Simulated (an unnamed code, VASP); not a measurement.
**TiAl2: VASP beside the unnamed code**

Contents of INCAR:

```
PREC     = Accurate       # precision mode
ENCUT    = 520            # plane-wave cutoff, eV
EDIFF    = 1E-6           # SCF threshold, eV
ISMEAR   = 0              # smearing method
SIGMA    = 0.1            # smearing width, eV
LREAL    = False          # projectors in reciprocal space
LASPH    = True           # aspherical terms in the spheres
NELM     = 80             # most SCF steps
ALGO     = Fast           # electronic algorithm
ISIF     = 2              # what is computed and relaxed
LWAVE    = False          # write WAVECAR
LCHARG   = False          # write CHGCAR
GGA      = PS             # functional
NBANDS   = 48             # bands
```

File KPOINTS:

```
regular mesh
0
Gamma
  10 4 10
```

Contents of POSCAR:

```
TiAl2
1.0
    3.9006678785      0.0000000000      0.0000000000
    0.0000000000     12.0525533427      0.0000000000
    0.0000000000      0.0000000000      3.9724249777
Ti Al
4 8
Direct
    0.5000000000      0.8437800178      0.0000000000
    0.0000000000      0.6562199822      0.0000000000
    0.0000000000      0.3437800178      0.0000000000
    0.5000000000      0.1562199822      0.0000000000
    0.0000000000      0.0000000000      0.0000000000
    0.5000000000      0.6729037618      0.5000000000
    0.0000000000      0.8270962382      0.5000000000
    0.5000000000      0.0000000000      0.5000000000
    0.5000000000      0.5000000000      0.0000000000
    0.0000000000      0.1729037618      0.5000000000
    0.5000000000      0.3270962382      0.5000000000
    0.0000000000      0.5000000000      0.5000000000
```

Input for the unnamed code:

```yaml
crystal:
  lattice:
    - [3.9006678785, 0.0, 0.0]
    - [0.0, 12.0525533427, 0.0]
    - [0.0, 0.0, 3.9724249777]
  atoms:
    - { symbol: Ti, position: [0.5, 0.8437800178, 0.0] }
    - { symbol: Ti, position: [0.0, 0.6562199822, 0.0] }
    - { symbol: Ti, position: [0.0, 0.3437800178, 0.0] }
    - { symbol: Ti, position: [0.5, 0.1562199822, 0.0] }
    - { symbol: Al, position: [0.0, 0.0, 0.0] }
    - { symbol: Al, position: [0.5, 0.6729037618, 0.5] }
    - { symbol: Al, position: [0.0, 0.8270962382, 0.5] }
    - { symbol: Al, position: [0.5, 0.0, 0.5] }
    - { symbol: Al, position: [0.5, 0.5, 0.0] }
    - { symbol: Al, position: [0.0, 0.1729037618, 0.5] }
    - { symbol: Al, position: [0.5, 0.3270962382, 0.5] }
    - { symbol: Al, position: [0.0, 0.5, 0.5] }
basis:
  ecutwfc: 420
kpoints:
  mp_grid: { grid: [10, 4, 10] }
hamiltonian:
  xc: pbesol
scf:
  occupations: { method: gaussian, width: 0.1 }
output:
  forces: true
  stress: true
  eigenvalues: true
```

Alike in both runs: task single point; functional PBEsol; k mesh 10 × 4 × 10; occupations gaussian, width 0.1 eV; no spin polarisation.

|  | VASP | unnamed code |
| --- | --- | --- |
| version | VASP 6.6.1 | unnamed code |
| potentials or method | VASP PAW PBE potentials, release 64 (Ti_sv, Al) | scalar-relativistic, plane waves, PAW |
| plane-wave cutoff (eV) | 520 | 420 |
| valence electrons in the cell | 72 | 72 |

The unnamed code gave:

* gap on the k mesh at the Fermi level (eV): none
* pressure (GPa): 0.0

**Question.** What did VASP give for the same quantities?

**Answer.** gap on the k mesh at the Fermi level (eV): none; pressure (GPa): 0.1.

VASP's potentials were made for PBE, not for PBEsol. A gap of «none» marks a metal or a gap that the smearing closes.

Cost of the runs:

- unnamed code: 108 s of wall time on 1 thread of an AMD EPYC (Zen 3), started by `dft run input.yaml --threads 1 --pin off --max-ram 2560MiB --backend cpu --events-out ev --progress --plain --runs-dir out`.

Each run was timed once on a host shared with other jobs, which can slow it. A run may also have computed things that aren't shown. The unnamed code was a development build. These times show the scale of the cost.
